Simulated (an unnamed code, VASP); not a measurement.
Two plane-wave programs on HgTe

```
CELL_PARAMETERS angstrom
0.00000 3.18000 3.18000
3.18000 0.00000 3.18000
3.18000 3.18000 0.00000
ATOMIC_POSITIONS crystal
Hg 0.00000 0.00000 0.00000
Te 0.50000 0.50000 0.50000
```

Alike in both runs: task relaxation of cell and atoms; functional RPBE; dispersion D4; k mesh 7 × 7 × 7; occupations fermi-dirac, width 0.05 eV; no spin polarisation.

|  | VASP | unnamed code |
| --- | --- | --- |
| version | VASP 6.6.1 | unnamed code |
| potentials or method | VASP PAW PBE potentials, release 64 (Hg, Te) | unnamed-code PAW |
| plane-wave cutoff (eV) | 600 | 420 |
| valence electrons in the cell | 18 | 36 |

```tsv
	VASP	unnamed code	unnamed code less VASP
gap on the k mesh at the Fermi level, each at its own relaxed structure (eV)	none	none	-
relaxed volume (Å³/atom)	27.15	27.10	-0.058
relaxed cell length with the largest relative difference (Å)	4.251	4.248	-0.0030
```

VASP's potentials were made for PBE, not for RPBE. A gap of «none» marks a metal or a gap that the smearing closes. VASP's potentials hold 18 valence electrons a cell and the unnamed code's 36, so a difference there can come from the potentials and not from the codes.

Spin-orbit coupling is off throughout. Noted on VASP's run: the volume moved by over 15 %. Noted on the unnamed code's run: the volume moved by over 15 %; the plane-wave basis is chosen anew once the cell has moved, so the energies of steps on either side of that aren't comparable.

Time and hardware:

|  | VASP | unnamed code |
| --- | --- | --- |
| wall time | not given | 4.3 s |
| run on | 1 core | 2 threads |
| processor | AMD EPYC 9R45 (Zen 5) | Arm Neoverse V2 |
| launch command | `mpirun -np 1 vasp_std > vasp.out` | `dft run input.yaml --threads 2 --pin off --max-ram 5632MiB --backend cpu --events-out ev --progress --plain --runs-dir out` |

Each time is that of a single run on a host shared with other jobs, which can slow it. The unnamed code's time covers its whole relaxation, of 5 steps. The unnamed code was a development build. These times show the scale of the cost.
